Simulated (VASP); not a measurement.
# SrAl15O24 (a cell with a defect) in VASP: notebook

SrAl15O24 (a cell with a defect) is run at these levels: PBE; tasks: single point.

All numbers are computed with VASP 6.6.1; they aren't measurements. Logs are shortened: lines on timing, memory, paths and dates and some standing lists are left out, and cuts for length are marked.

### 1 The cell of the first run

The cell holds a defect, 40 atoms: a = 5.181 Å, b = 10.361 Å, c = 10.361 Å, α = 55.29°, β = 55.29°, γ = 55.29°.

### 2 Single point, PBE

INCAR

```
PREC = Accurate
ENCUT = 520
EDIFF = 1E-6
ISMEAR = -1
SIGMA = 0.01
LREAL = Auto
LASPH = T
NELM = 120
ALGO = Normal
ISIF = 2
LWAVE = F
LCHARG = F
GGA = PE
NELECT = 200.0
NBANDS = 126
GGA_COMPAT = F
```

KPOINTS

```
Automatic mesh
0
Gamma
  1 1 1
  0.25 0.25 0.25
```

POSCAR

```
SrAl15O24
1.0
    2.4039417600      1.3879164200      4.3742070900
   -4.8078835200      2.7758328500      8.7484141900
    0.0000000000     -5.5516656900      8.7484141900
Al Sr O
15 1 24
Direct
    0.6736077558      0.3221141125      0.3279030827
    0.1494277522      0.0778130203      0.0719461274
    0.3477517289      0.1790347254      0.1745497728
    0.6378961907      0.3195224079      0.8332081781
    0.8358715005      0.4297270718      0.9316968573
    0.1641095253      0.0660905743      0.5738728213
    0.3739368229      0.1682952930      0.6727527967
    0.6366743694      0.8359343428      0.3179789022
    0.8582799843      0.9275635098      0.4225890261
    0.1380862256      0.5795034216      0.0710031660
    0.3411409322      0.6832678360      0.1710855720
    0.6457129593      0.8230037501      0.8237709654
    0.8531295092      0.9270596685      0.9237599167
    0.1334536954      0.5718056006      0.5783002004
    0.3365602450      0.6722763058      0.6836983509
    0.8949507416      0.4438693378      0.4437091447
    0.4500965956      0.0245560707      0.3717855564
    0.9583086852      0.1225422626      0.2757648483
    0.0590635338      0.3787254839      0.2067508368
    0.7461422980      0.2232956405      0.0284367306
    0.3480456566      0.2313907729      0.4734696349
    0.5410250181      0.4729148426      0.1304744455
    0.4441853027      0.0294698248      0.8735848468
    0.9465503005      0.1245300188      0.7763656908
    0.0413426470      0.3730005847      0.7160487924
    0.7731254425      0.2037592296      0.5328154870
    0.2373913034      0.2777970333      0.9733768105
    0.4642345827      0.4716855655      0.6698823466
    0.3944005018      0.5280606239      0.3783428894
    0.9327922176      0.6748905294      0.2322639106
    0.0614479421      0.8815758476      0.2198213060
    0.7417647330      0.7254411947      0.0240227893
    0.2506831130      0.7729681793      0.4711318915
    0.5560375788      0.9821684279      0.1167857360
    0.4377360547      0.5289222636      0.8797888058
    0.9117033162      0.6283631378      0.7842279646
    0.0551145917      0.8717066801      0.7218130780
    0.7429901030      0.7130701933      0.5253234308
    0.2556425329      0.7862097004      0.9577327266
    0.5695952878      0.9502832735      0.6293052362
```

Potentials or basis: VASP PAW PBE potentials, release 64 (Al, Sr_sv, O).

Started as:

```
cat potpaw_PBE.64/Al/POTCAR potpaw_PBE.64/Sr_sv/POTCAR potpaw_PBE.64/O/POTCAR > POTCAR
mpirun -np 1 vasp_std > vasp.out
```

OUTCAR:

```text
PREC = Accurate
   ENCUT = 520
   EDIFF = 1E-6
   ISMEAR = -1
   LREAL = Auto
   LASPH = T
   NELM = 120
   ISIF = 2
   GGA = PE
   NELECT = 200.0

 ion  position               nearest neighbor table
   1  0.674  0.322  0.328-  21 1.82  19 1.88  18 1.91  29 1.95  22 1.96  26 1.96   3 2.72   7 2.78
                            11 2.92  16 3.05  16 3.12   9 3.26   5 3.28
   2  0.149  0.078  0.072-  31 1.84  23 1.88  20 1.88  27 1.92  34 1.96  18 1.97   3 2.65   9 2.81
                             5 2.82  13 2.82  11 3.24   7 3.27   3 3.28
   3  0.348  0.179  0.175-  19 1.82  20 1.87  17 1.89  18 1.94  34 1.96  27 2.00   2 2.65   1 2.72
                             4 2.73   8 2.75   6 3.27  10 3.27   2 3.28  16 3.84
   4  0.638  0.320  0.833-  28 1.80  27 1.86  24 1.89  20 1.94  25 1.95  35 2.02   5 2.69   3 2.73
                            15 2.83   7 2.95  16 3.10  13 3.22   5 3.27
   5  0.836  0.430  0.932-  36 1.84  22 1.86  27 1.87  35 1.95  20 1.99  25 2.13   4 2.69  10 2.79
                             2 2.82  14 2.82  12 3.21   4 3.27   1 3.28
   6  0.164  0.066  0.574-  26 1.82  37 1.88  17 1.88  21 1.90  40 1.98  24 2.00   7 2.68   9 2.78
                            13 2.80  16 3.00   7 3.23  15 3.23   3 3.27
   7  0.374  0.168  0.673-  26 1.83  21 1.84  23 1.84  25 1.93  24 2.04  40 2.09   6 2.68  12 2.76
                             1 2.78   4 2.95   6 3.23   2 3.27  14 3.28  16 3.30  16 3.85
   8  0.637  0.836  0.318-  30 1.77  34 1.87  17 1.88  33 1.91  38 1.99  31 2.05   9 2.69   3 2.75
                            11 2.82  15 2.94  16 3.12   9 3.19  13 3.23
   9  0.858  0.928  0.423-  40 1.85  18 1.86  33 1.87  31 1.95  17 2.00  38 2.13   8 2.69   6 2.78
                             2 2.81  14 2.84   8 3.19   1 3.26  12 3.27
  10  0.138  0.580  0.071-  35 1.83  19 1.86  32 1.87  30 1.89  22 2.01  39 2.04  11 2.67  13 2.78
                             5 2.79  16 2.96  15 3.18  11 3.26   3 3.27
  11  0.341  0.683  0.171-  32 1.87  30 1.87  29 1.87  31 1.88  22 1.99  39 2.03  10 2.67  12 2.78
                             8 2.82   1 2.92   2 3.24  16 3.25  10 3.26  14 3.32  16 3.94
  12  0.646  0.823  0.824-  39 1.80  40 1.80  36 1.81  32 1.95  37 1.98  23 2.01  13 2.69   7 2.76
                            15 2.77  11 2.78   5 3.21  13 3.24   9 3.27
  13  0.853  0.927  0.924-  39 1.84  24 1.87  34 1.87  23 1.99  37 2.00  32 2.00  12 2.69  10 2.78
                             6 2.80   2 2.82   4 3.22   8 3.23  12 3.24
  14  0.133  0.572  0.578-  25 1.87  29 1.87  38 1.87  28 1.90  33 2.00  36 2.02  15 2.69   5 2.82
                             9 2.84  16 3.02  15 3.25   7 3.28  11 3.32  16 3.34
  15  0.337  0.672  0.684-  37 1.84  28 1.86  35 1.87  38 1.90  33 2.03  36 2.03  14 2.69  12 2.77
                             4 2.83   8 2.94  10 3.18   6 3.23  14 3.25  16 3.30
  16  0.895  0.444  0.444-  21 2.15  28 2.15  30 2.15  26 2.44  19 2.46  29 2.59  29 2.80  25 2.92
                            38 2.92  10 2.96   6 3.00  14 3.02   1 3.05  22 3.08   4 3.10   1 3.12
  17  0.450  0.025  0.372-   6 1.88   8 1.88   3 1.89   9 2.00
  18  0.958  0.123  0.276-   9 1.86   1 1.91   3 1.94   2 1.97
  19  0.059  0.379  0.207-   3 1.82  10 1.86   1 1.88  16 2.46
  20  0.746  0.223  0.028-   3 1.87   2 1.88   4 1.94   5 1.99
  21  0.348  0.231  0.473-   1 1.82   7 1.84   6 1.90  16 2.15
[... 228 lines left out ...]
   IMIX   =      4    mixing-type and parameters
     AMIX     =   0.40;   BMIX     =  1.00
     AMIX_MAG =   1.60;   BMIX_MAG =  1.00
  volume/ion in A,a.u.               =       8.76        59.09
  Fermi-wavevector in a.u.,A,eV,Ry     =   1.358164  2.566558 25.097435  1.844609
  Thomas-Fermi vector in A             =   2.485021
   LORBIT       =      0    0 simple, 1 ext, 2 COOP (PROOUT), +10 PAW based schemes
   GGA     = PE    functional components
   LHFCALC =     F    Hartree Fock is set to
   AEXX    =    0.0000 exact exchange contribution
   IVDW    =     0    specifies the selected vdW correction
   LEPSILON=     F    determine dielectric tensor
   LRPA    =     F    only Hartree local field effects (RPA)
 non-spin polarized calculation
  energy-cutoff  :      520.00
  volume of cell :      350.27
 maximum number of plane-waves:      9444
 NGX is ok and might be reduce to    40

 number of electron     199.9999998 magnetization

 Free energy of the ion-electron system (eV)
  ---------------------------------------------------
  ext. energy  EPLUGINS =         0.00000000
  ---------------------------------------------------
  free energy    TOTEN  =      -284.45163039 eV

  energy without entropy =     -284.45163039  energy(sigma->0) =     -284.45163039

 E-fermi :   6.7694     XC(G=0): -11.6696

 val. band max:        6.4504471572   @ k =   0.2500   0.2500   0.2500
 cond. band min:      12.5851509093   @ k =   0.2500   0.2500   0.2500
 fundamental gap:      6.1347037521
 Fermi energy:         6.7694002704

 k-point     1 :       0.2500    0.2500    0.2500
  band No.  band energies     occupation
      1     -24.5602      2.00000
      2     -13.1718      2.00000
      3     -12.3468      2.00000
      4     -12.2832      2.00000
      5     -12.2300      2.00000
      6     -12.1571      2.00000
[... 104 lines left out ...]
    111      15.5559      0.00000
    112      15.6311      0.00000
 [bands above 112 left out]

------------------------ aborting loop because EDIFF is reached ----------------------------------------

  FORCE on cell =-STRESS in cart. coord.  units (eV):
  Direction    XX          YY          ZZ          XY          YZ          ZX
  --------------------------------------------------------------------------------------
  -------------------------------------------------------------------------------------
  Total       40.6236739     41.2314796     26.3285019     -0.2505875     -0.4401314     -0.5104998
  in kB      185.8197796    188.5999893    120.4311661     -1.1462309     -2.0132380     -2.3351154
  external PRESSURE =     164.9503117 kB  Pullay stress =       0.0000000 kB

 VOLUME and BASIS-vectors are now :
 -----------------------------------------------------------------------------
  energy-cutoff  :      520.00
  volume of cell :      350.27
      direct lattice vectors                 reciprocal lattice vectors
     2.403941760  1.387916420  4.374207090     0.207991728  0.120084080  0.076204287
    -4.807883520  2.775832850  8.748414190    -0.103995864  0.060042040  0.038102144
     0.000000000 -5.551665690  8.748414190    -0.000000000 -0.120084080  0.038102144

 POSITION                                       TOTAL-FORCE (eV/Angst)
 -----------------------------------------------------------------------------------
      0.07063      0.00864      8.63312        -0.015560     -0.011943      0.007725
     -0.01490      0.02397      1.96378        -0.000420      0.013480     -0.016367
     -0.02480      0.01058      4.61444         0.003671      0.003176      0.012432
     -0.00276     -2.85341     12.87485         0.007790      0.016017     -0.018917
     -0.05669     -2.81950     15.56658         0.023642      0.022283     -0.009901
      0.07675     -2.77472      6.31651        -0.011334      0.006817      0.009592
[... 32 lines left out ...]
     -3.16545     -2.77981     16.37496        -0.000798      0.008457     -0.006565
     -3.19958     -0.06531     16.31042        -0.000295     -0.002478     -0.001329
 -----------------------------------------------------------------------------------
    total drift:                               -0.008515     -0.003178     -0.006804

  FREE ENERGIE OF THE ION-ELECTRON SYSTEM (eV)
  ---------------------------------------------------
  free  energy   TOTEN  =      -284.4516303884 eV

  energy  without entropy=     -284.4516303884  energy(sigma->0) =     -284.45163039
```

Wall time 2.7 min (1 thread of Intel Xeon 8481C, shared host); peak memory 0.55 GiB.

Results:

```
Free energy   : -284.4516 eV
Largest force : 0.138 eV/Å
```

Forces on the atoms (eV/Å):
```
Al  -0.016 -0.012  0.008
Al   0.000  0.013 -0.016
Al   0.004  0.003  0.012
Al   0.008  0.016 -0.019
Al   0.024  0.022 -0.010
Al  -0.011  0.007  0.010
Al  -0.033 -0.008  0.028
Al   0.008 -0.012 -0.018
Al   0.006 -0.014  0.001
Al  -0.013 -0.016  0.006
Al   0.005 -0.022  0.022
Al  -0.006  0.002 -0.004
Al  -0.012 -0.002  0.025
Al   0.024 -0.009 -0.013
Al   0.011  0.006 -0.003
Sr  -0.007 -0.012 -0.024
O    0.000  0.001 -0.002
O    0.008 -0.007 -0.006
O    0.004  0.034 -0.009
O    0.006 -0.002  0.003
O    0.137 -0.011  0.009
O    0.016  0.009 -0.009
O    0.001 -0.007  0.000
O    0.006 -0.009 -0.006
O    0.002 -0.012  0.003
O    0.016 -0.020 -0.020
O    0.004  0.003 -0.003
O   -0.074 -0.111  0.020
O   -0.013  0.015 -0.015
O   -0.062  0.120  0.012
O    0.002  0.007  0.000
O   -0.004  0.002 -0.005
O   -0.008  0.014  0.008
O   -0.004  0.003  0.002
O   -0.004 -0.010  0.009
O   -0.018  0.004  0.008
O    0.005  0.001 -0.001
O   -0.011  0.006  0.006
O   -0.001  0.008 -0.007
O    0.000 -0.002 -0.001
```

Caveat: the k points lie up to 1.22 Å⁻¹ apart, too coarse for converged energies, forces and pressures; the cell carries a net charge on a neutralising background, which shifts energy and pressure; the cell is charged against a uniform background, so pressure and absolute levels hang on convention.

(Part 1 of 2 ends here.)
